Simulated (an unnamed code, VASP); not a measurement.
## SiO2 in VASP and in the unnamed code

```
Si O
1.0
     4.49709    0.00000    0.00000
     0.00000    4.49709    0.00000
     0.00000    0.00000    2.49004
Si O
2 4
Direct
  0.50000 0.50000 0.50000
  0.00000 0.00000 0.00000
  0.69443 0.69443 0.00000
  0.19443 0.80557 0.50000
  0.30557 0.30557 0.00000
  0.80557 0.19443 0.50000
```

Alike in both runs: task single point; functional LDA; k mesh 6 × 6 × 10; occupations gaussian, width 0.05 eV; no spin polarisation.

|  | VASP | unnamed code |
| --- | --- | --- |
| version | VASP 6.6.1 | unnamed code |
| potentials or method | VASP PAW LDA potentials, release 64 (Si, O_h), cutoff 910 eV | scalar-relativistic, plane waves, PAW |
| valence electrons in the cell | 32 | 32 |

The unnamed code gave:

| Item | Value |
| --- | --- |
| gap on the k mesh at the Fermi level (eV) | 4.43 |
| least direct gap on the mesh (eV) | 4.43 |
| rms of the force components (eV/Å) | 0.895 |

Problem. Which values does VASP return?

Solution. gap on the k mesh at the Fermi level (eV): 4.43; least direct gap on the mesh (eV): 4.43; rms of the force components (eV/Å): 0.873.

LDA's correlation is that of Perdew and Zunger in VASP and of Perdew and Wang (1992) in the unnamed code. Atom by atom the forces differ by 0.022 eV/Å (rms over components).

Noted on VASP's run: the cutoff is short for stress, so the pressure is rough.

Time and hardware:

|  | VASP | unnamed code |
| --- | --- | --- |
| wall time | not given | 5.1 s |
| run on | 1 core | 2 threads |
| processor | Intel Xeon 6975P-C (Granite Rapids) | Arm Neoverse N1 |
| launch command | `mpirun -np 1 vasp_std > vasp.out` | `dft run input.yaml --threads 2 --pin off --max-ram 4096MiB --backend cpu --events-out ev --progress --plain --runs-dir out` |

Each time is that of a single run on a host shared with other jobs, which can slow it. A time includes anything else that the run computed. The unnamed code was a development build. These times show the scale of the cost.
